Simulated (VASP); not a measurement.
The system is ErBe.

```
Er Be
1.0
     3.41736    0.00000    0.00000
    -1.70868    2.95952    0.00000
     0.00000    0.00000    5.08198
Er Be
2 2
Direct
  0.33333 0.66667 0.25000
  0.66667 0.33333 0.75000
  0.00000 0.00000 0.00000
  0.00000 0.00000 0.50000
```

The cell was generated, and may not be a known phase.

| Quantity | Value |
| --- | --- |
| Program | VASP 6.6.1 |
| Task | relaxation of cell and atoms |
| Functional | PBE |
| Potentials or basis | VASP PAW PBE potentials, release 64 (Er_3, Be), 4f in core |
| Cutoff | 600 eV |
| k mesh | 7 × 7 × 4 |
| Occupations | gaussian, width 0.2 eV |
| Spin | no spin polarisation |

At the start: pressure 66.7 GPa; volume 12.85 Å³/atom.

Question: How do energy, volume and symmetry change on relaxing?

Answer: Over 20 steps the energy falls by 1453.0 meV/atom and the volume is 21.63 Å³/atom (+68.3 %); space group P6_3/mmc (No. 194, to 0.1 Å) before and after.

The path:
```
step  energy change (eV)  largest force (eV/Å)  pressure (GPa)  volume (Å³)
   1              0.0000                0.0000           66.70        51.40
   2             -5.2893                0.0000           -6.43       102.24
   3             -5.6096                0.0000            0.36        87.69
   4             -5.6097                0.0000           -0.19        88.55
   5             -5.6137                0.0000           -0.25        88.68
   6             -5.6281                0.0000           -0.43        89.07
   7             -5.6550                0.0000           -0.90        89.75
   8             -5.6936                0.0000           -1.87        90.74
   9             -5.7622                0.0000           -2.96        91.37
  10             -5.7500                0.0000           -2.54        91.25
  11             -5.7667                0.0000           -2.80        91.37
  12             -5.7638                0.0000           -2.73        91.35
  13             -5.7659                0.0000           -2.71        91.29
  14             -5.7714                0.0000           -2.66        91.10
  15             -5.7786                0.0000           -2.52        90.71
  16             -5.7797                0.0000           -2.19        89.86
  17             -5.7812                0.0000           -2.38        90.32
  18             -5.7870                0.0000           -2.16        89.94
  19             -5.8011                0.0000           -1.46        88.79
  20             -5.8122                0.0000            0.05        86.52
```

Final structure:
```
CELL_PARAMETERS angstrom
3.71289 0.00000 0.00000
-1.85645 3.21546 0.00000
0.00000 0.00000 7.24700
ATOMIC_POSITIONS crystal
Er 0.33333 0.66667 0.25000
Er 0.66667 0.33333 0.75000
Be 0.00000 0.00000 0.00000
Be 0.00000 0.00000 0.50000
```

Caveat: the volume moved by over 15 % at a fixed basis, so the end points are rough.

Timing: the PBE cell relaxation behind this (4 atoms in its input) took 3.7 min of wall time on one MPI rank of Intel Xeon 6975P-C (Granite Rapids). Command: `mpirun -np 1 vasp_std > vasp.out`. The host was shared, so the time is rough.
